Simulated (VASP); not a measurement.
# BP in VASP: relaxation of the atoms with PBEsol

Aim: the relaxation of the atoms of BP with PBEsol.

All numbers are computed with VASP 6.6.1; they aren't measurements. Logs are shortened: lines on timing, memory, paths and dates and some standing lists are left out, and cuts for length are marked.

## 1. The cell of the first run

The cell holds a slab with vacuum, 14 atoms: a = 3.196 Å, b = 4.520 Å, c = 24.589 Å, α = 90.00°, β = 90.00°, γ = 90.00°.

## 2. Relaxation of the atoms, PBEsol

Input file INCAR:

```
PREC = Accurate ; ENCUT = 450
EDIFF = 1E-7 ; ISMEAR = 0
SIGMA = 0.05 ; LREAL = F
LASPH = T ; NELM = 120
ALGO = Normal ; ISIF = 2
LWAVE = F ; LCHARG = F
LDIPOL = T ; IDIPOL = 3
DIPOL = 0.5 0.5 0.500 ; GGA = PS
IBRION = 2 ; NSW = 80
EDIFFG = -0.02 ; GGA_COMPAT = F
NELMIN = 4 ; NELMDL = -8
KPAR = 4
```

Input file KPOINTS:

```
regular mesh
0
Gamma
  8 6 1
```

Input file POSCAR:

```
BP
1.0
    3.1962448227      0.0000000000      0.0000000000
    0.0000000000      4.5201727769      0.0000000000
    0.0000000000      0.0000000000     24.5887344680
B P
7 7
Direct
    0.5000000000      0.5000000000      0.3050177312
    0.0000000000      0.0000000000      0.3700118208
    0.5000000000      0.5000000000      0.4350059104
    0.0000000000      0.0000000000      0.5000000000
    0.5000000000      0.5000000000      0.5649940896
    0.0000000000      0.0000000000      0.6299881792
    0.5000000000      0.5000000000      0.6949822688
    0.0000000000      0.2500000000      0.3050177312
    0.5000000000      0.7500000000      0.3700118208
    0.0000000000      0.2500000000      0.4350059104
    0.5000000000      0.7500000000      0.5000000000
    0.0000000000      0.2500000000      0.5649940896
    0.5000000000      0.7500000000      0.6299881792
    0.0000000000      0.2500000000      0.6949822688
```

Potentials or basis: VASP PAW PBE potentials, release 64 (B, P).

On the command line:

```sh
$ cat potpaw_PBE.64/B/POTCAR potpaw_PBE.64/P/POTCAR > POTCAR
$ mpirun -np 4 vasp_std > vasp.out
```

OUTCAR:

```text
PREC = Accurate
   ENCUT = 450
   EDIFF = 1E-7
   ISMEAR = 0
   LREAL = F
   LASPH = T
   NELM = 120
   ISIF = 2
   GGA = PS
   IBRION = 2
   NSW = 80
   EDIFFG = -0.02
   NELMIN = 4
   NELMDL = -8

 ion  position               nearest neighbor table
   1  0.500  0.500  0.305-   9 1.96   8 1.96   8 1.96
   2  0.000  0.000  0.370-   8 1.96  10 1.96   9 1.96   9 1.96
   3  0.500  0.500  0.435-   9 1.96  11 1.96  10 1.96  10 1.96
   4  0.000  0.000  0.500-  10 1.96  12 1.96  11 1.96  11 1.96
   5  0.500  0.500  0.565-  11 1.96  13 1.96  12 1.96  12 1.96
   6  0.000  0.000  0.630-  12 1.96  14 1.96  13 1.96  13 1.96
   7  0.500  0.500  0.695-  13 1.96  14 1.96  14 1.96
   8  0.000  0.250  0.305-   2 1.96   1 1.96   1 1.96
   9  0.500  0.750  0.370-   1 1.96   3 1.96   2 1.96   2 1.96
  10  0.000  0.250  0.435-   2 1.96   4 1.96   3 1.96   3 1.96
  11  0.500  0.750  0.500-   3 1.96   5 1.96   4 1.96   4 1.96
  12  0.000  0.250  0.565-   4 1.96   6 1.96   5 1.96   5 1.96
  13  0.500  0.750  0.630-   5 1.96   7 1.96   6 1.96   6 1.96
  14  0.000  0.250  0.695-   6 1.96   7 1.96   7 1.96

  LATTYP: Found a simple orthorhombic cell.
 ALAT       =     3.1962448227
 B/A-ratio  =     1.4142135624
 C/A-ratio  =     7.6930072106

  Lattice vectors:

 A1 = (   3.1962448227,   0.0000000000,   0.0000000000)
 A2 = (   0.0000000000,   4.5201727769,   0.0000000000)
 A3 = (   0.0000000000,   0.0000000000,  24.5887344680)

Analysis of symmetry for initial positions (statically):
=====================================================================
 Subroutine PRICEL returns:
 Original cell was already a primitive cell.

 Routine SETGRP: Setting up the symmetry group for a
 simple orthorhombic supercell.

 Subroutine GETGRP returns: Found  4 space group operations
 (whereof  4 operations were pure point group operations)
 out of a pool of  8 trial point group operations.

The static configuration has the point symmetry C_2v.

Analysis of symmetry for dynamics (positions and initial velocities):
=====================================================================
 Subroutine PRICEL returns:
 Original cell was already a primitive cell.

 Routine SETGRP: Setting up the symmetry group for a
 simple orthorhombic supercell.

 Subroutine GETGRP returns: Found  4 space group operations
 (whereof  4 operations were pure point group operations)
 out of a pool of  8 trial point group operations.

The dynamic configuration has the point symmetry C_2v.

 Subroutine INISYM returns: Found  4 space group operations
 (whereof  4 operations are pure point group operations),
 and found     1 'primitive' translations

----------------------------------------------------------------------------------------

                                     Primitive cell

  volume of cell :     355.2477

  direct lattice vectors                    reciprocal lattice vectors
     3.196244823  0.000000000  0.000000000     0.312867147  0.000000000  0.000000000
     0.000000000  4.520172777  0.000000000     0.000000000  0.221230482  0.000000000
     0.000000000  0.000000000 24.588734468     0.000000000  0.000000000  0.040669031

  length of vectors
     3.196244823  4.520172777 24.588734468     0.312867147  0.221230482  0.040669031

  position of ions in fractional coordinates (direct lattice)
     0.500000000  0.500000000  0.305017731
     0.000000000  0.000000000  0.370011821
     0.500000000  0.500000000  0.435005910
     0.000000000  0.000000000  0.500000000
     0.500000000  0.500000000  0.564994090
     0.000000000  0.000000000  0.629988179
     0.500000000  0.500000000  0.694982269
     0.000000000  0.250000000  0.305017731
[... 70 lines left out ...]
  0.375000  0.500000  0.000000      2.000000
  0.500000  0.500000  0.000000      1.000000
   k-points           NKPTS =     20   k-points in BZ     NKDIM =     20   number of bands    NBANDS=     36
   number of dos      NEDOS =    301   number of ions     NIONS =     14
   total plane-waves  NPLWV = 138240
   dimension x,y,z NGX =    24 NGY =   32 NGZ =  180
   dimension x,y,z NGXF=    48 NGYF=   64 NGZF=  360
   ions per type =               7   7
   NGX,Y,Z   is equivalent  to a cutoff of  12.48, 11.77, 12.17 a.u.
   NGXF,Y,Z  is equivalent  to a cutoff of  24.97, 23.54, 24.34 a.u.
 SYSTEM =  unknown system
   PREC   = accura    normal or accurate (medium, high low for compatibility)
   ISTART =      0    job   : 0-new  1-cont  2-samecut
   ICHARG =      2    charge: 1-file 2-atom 10-const
   ISPIN  =      1    spin polarized calculation?
   LNONCOLLINEAR =      F non collinear calculations
   LSORBIT =      F    spin-orbit coupling
   LASPH  =      T    aspherical Exc in radial PAW
   ENCUT  =  450.0 eV  33.07 Ry    5.75 a.u.   5.53  7.82 42.53*2*pi/ulx,y,z
   NELM   =    120;   NELMIN=  4; NELMDL= -8     # of ELM steps
   EDIFF  = 0.1E-06   stopping-criterion for ELM
   LREAL  =      F    real-space projection
   EDIFFG = -.2E-01   stopping-criterion for IOM
   NSW    =     80    number of steps for IOM
   IBRION =      2    ionic relax: 0-MD 1-quasi-New 2-CG
   NFREE  =      1    steps in history (QN), initial steepest desc. (CG)
   ISIF   =      2    stress and relaxation
   ISYM   =      2    0-nonsym 1-usesym 2-fastsym
   POTIM  = 0.5000    time-step for ionic-motion
   TEBEG  =    0.0;   TEEND  =   0.0 temperature during run
   PSTRESS=    0.0 pullay stress
   NELECT =      56.0000    total number of electrons
   NUPDOWN=      -1.0000    fix difference up-down
   EMIN   =  10.00;   EMAX   =-10.00  energy-range for DOS
   EFERMI =   0.00;   METHOD = LEGACY
   ISMEAR =     0;   SIGMA  =   0.05  broadening in eV -4-tet -1-fermi 0-gaus
   EFERMI_NEDOS =   21; number of points for ismear=-14 and -15
   IALGO  =     38    algorithm
   IMIX   =      4    mixing-type and parameters
     AMIX     =   0.40;   BMIX     =  1.00
     AMIX_MAG =   1.60;   BMIX_MAG =  1.00
  volume/ion in A,a.u.               =      25.37       171.24
  Fermi-wavevector in a.u.,A,eV,Ry     =   0.884356  1.671190 10.640918  0.782085
  Thomas-Fermi vector in A             =   2.005245
   LORBIT       =      0    0 simple, 1 ext, 2 COOP (PROOUT), +10 PAW based schemes
   GGA     = PS    functional components
   LHFCALC =     F    Hartree Fock is set to
   AEXX    =    0.0000 exact exchange contribution
   IVDW    =     0    specifies the selected vdW correction
   LEPSILON=     F    determine dielectric tensor
   LRPA    =     F    only Hartree local field effects (RPA)
 conjugate gradient relaxation of ions
 non-spin polarized calculation
 Gauss-broadening in eV      SIGMA  =   0.05
  energy-cutoff  :      450.00
  volume of cell :      355.25
 maximum number of plane-waves:      7785
 NGX is ok and might be reduce to    24

--------------------------------------- Ionic step        1  -------------------------------------------

 number of electron      56.0000002 magnetization

 Free energy of the ion-electron system (eV)
  ---------------------------------------------------
  ext. energy  EPLUGINS =         0.00000000
  ---------------------------------------------------
  free energy    TOTEN  =       -90.28072058 eV

  energy without entropy =      -90.28023410  energy(sigma->0) =      -90.28047734

------------------------ aborting loop because EDIFF is reached ----------------------------------------

  FORCE on cell =-STRESS in cart. coord.  units (eV):
  Direction    XX          YY          ZZ          XY          YZ          ZX
  --------------------------------------------------------------------------------------
  -------------------------------------------------------------------------------------
  Total       -3.4857982     -3.0571631     -2.5951238      0.0000000      0.0000000      0.0000000
  in kB      -15.7210508    -13.7878943    -11.7040835      0.0000000      0.0000000      0.0000000
  external PRESSURE =     -13.7376762 kB  Pullay stress =       0.0000000 kB
[... 125 lines left out ...]
  FREE ENERGIE OF THE ION-ELECTRON SYSTEM (eV)
  ---------------------------------------------------
  free  energy   TOTEN  =       -91.2225167839 eV

  energy  without entropy=      -91.2214361905  energy(sigma->0) =      -91.22197649

[... ionic steps 4 to 19 ...]

--------------------------------------- Ionic step       20  -------------------------------------------

 number of electron      55.9999995 magnetization

 dipolmoment           0.000000      0.000000     -0.000000 electrons x Angstroem

------------------------ aborting loop because EDIFF is reached ----------------------------------------

  FORCE on cell =-STRESS in cart. coord.  units (eV):
  Direction    XX          YY          ZZ          XY          YZ          ZX
  --------------------------------------------------------------------------------------
  -------------------------------------------------------------------------------------
  Total       -1.7251354      1.6653864     -0.3251831      0.0000000      0.0000000      0.0000000
  in kB       -7.7804105      7.5109410     -1.4665854      0.0000000      0.0000000      0.0000000
  external PRESSURE =      -0.5786850 kB  Pullay stress =       0.0000000 kB
[... 83 lines left out ...]
--------------------------------------- Ionic step       22  -------------------------------------------

 number of electron      55.9999995 magnetization

 dipolmoment           0.000000      0.000000      0.000000 electrons x Angstroem

 Free energy of the ion-electron system (eV)
  ---------------------------------------------------
  ext. energy  EPLUGINS =         0.00000000
  ---------------------------------------------------
  free energy    TOTEN  =       -91.75434901 eV

  energy without entropy =      -91.75410619  energy(sigma->0) =      -91.75422760

 E-fermi :   0.4093     XC(G=0):  -5.7411

 val. band max:        0.3461934496   @ k =   0.0000   0.0000   0.0000
 cond. band min:       0.4722236655   @ k =   0.5000   0.0000   0.0000
 fundamental gap:      0.1260302160
 Fermi energy:         0.4093220431

 k-point     1 :       0.0000    0.0000    0.0000
  band No.  band energies     occupation
      1     -14.9277      2.00000
      2     -14.2573      2.00000
      3     -13.1744      2.00000
      4     -11.8406      2.00000
      5     -10.6785      2.00000
      6     -10.1110      2.00000
[... 769 lines left out ...]
     35       5.1007      0.00000
     36       5.1907      0.00000

------------------------ aborting loop because EDIFF is reached ----------------------------------------

 vacuum level on the upper side and lower side of the slab       (xc-potential included)        -0.014        -0.014

  FORCE on cell =-STRESS in cart. coord.  units (eV):
  Direction    XX          YY          ZZ          XY          YZ          ZX
  --------------------------------------------------------------------------------------
  -------------------------------------------------------------------------------------
  Total       -1.6671549      1.7869983     -0.1270166      0.0000000      0.0000000      0.0000000
  in kB       -7.5189167      8.0594140     -0.5728487      0.0000000      0.0000000      0.0000000
  external PRESSURE =      -0.0107838 kB  Pullay stress =       0.0000000 kB
[... 29 lines left out ...]
  FREE ENERGIE OF THE ION-ELECTRON SYSTEM (eV)
  ---------------------------------------------------
  free  energy   TOTEN  =       -91.7543490081 eV

  energy  without entropy=      -91.7541061892  energy(sigma->0) =      -91.75422760

 reached required accuracy - stopping structural energy minimisation

 vacuum level on the upper side and lower side of the slab         5.862         5.862
```

It took 22 min on 4 MPI ranks of AMD EPYC 7R43 (Zen 3), shared host; peak memory 0.44 GiB.

Results:

| Item | Value |
| --- | --- |
| Free energy | -91.7543 eV |
| Energy gained by relaxing | 105.3 meV/atom |
| Ionic steps | 22 |
| Largest force after relaxing | 0.010 eV/Å |
| Band gap on the k mesh | 0.13 eV (least direct gap 1.04 eV) |

Forces on the atoms (eV/Å):
```
B    0.000  0.008  0.005
B    0.000  0.003  0.006
B    0.000 -0.004  0.007
B    0.000 -0.004  0.000
B    0.000 -0.004 -0.007
B    0.000  0.003 -0.006
B    0.000  0.008 -0.005
P    0.000 -0.003  0.000
P    0.000  0.001  0.000
P    0.000  0.000 -0.004
P    0.000 -0.005  0.000
P    0.000  0.000  0.004
P    0.000  0.001  0.000
P    0.000 -0.003  0.000
```

The path:
```
step  energy change (eV)  largest force (eV/Å)  pressure (GPa)
   1              0.0000                2.8738           -1.37
   2             -0.8685                1.5188           -0.37
   3             -0.9418                1.3008            0.01
   4             -1.2980                0.9401           -0.18
   5             -1.3295                1.2314           -0.27
   6             -1.3893                1.0626           -0.44
   7             -1.4315                0.4408           -0.41
   8             -1.4508                0.2671           -0.30
   9             -1.4510                0.2289           -0.31
  10             -1.4618                0.1502           -0.27
  11             -1.4657                0.1619           -0.23
  12             -1.4701                0.1084           -0.21
  13             -1.4702                0.0831           -0.21
  14             -1.4721                0.0609           -0.17
  15             -1.4721                0.0626           -0.17
  16             -1.4726                0.0541           -0.13
  17             -1.4727                0.0358           -0.14
  18             -1.4731                0.0228           -0.11
  19             -1.4731                0.0342           -0.09
  20             -1.4734                0.0202           -0.06
  21             -1.4735                0.0359           -0.02
  22             -1.4736                0.0095            0.00
```

Final structure:
```
CELL_PARAMETERS angstrom
3.19624 0.00000 0.00000
0.00000 4.52017 0.00000
0.00000 0.00000 24.58873
ATOMIC_POSITIONS crystal
B 0.50000 0.45149 0.31896
B 0.00000 0.00940 0.36944
B 0.50000 0.50889 0.43527
B 0.00000 0.01132 0.50000
B 0.50000 0.50889 0.56473
B 0.00000 0.00940 0.63056
B 0.50000 0.45149 0.68104
P 0.00000 0.24379 0.29921
P 0.50000 0.76546 0.36973
P 0.00000 0.25958 0.43458
P 0.50000 0.76146 0.50000
P 0.00000 0.25958 0.56542
P 0.50000 0.76546 0.63027
P 0.00000 0.24379 0.70079
```

Caveat: semilocal functionals underestimate gaps, and a narrow one can read as zero; the PAW data sets were made with another functional, which shifts forces and pressure a little.
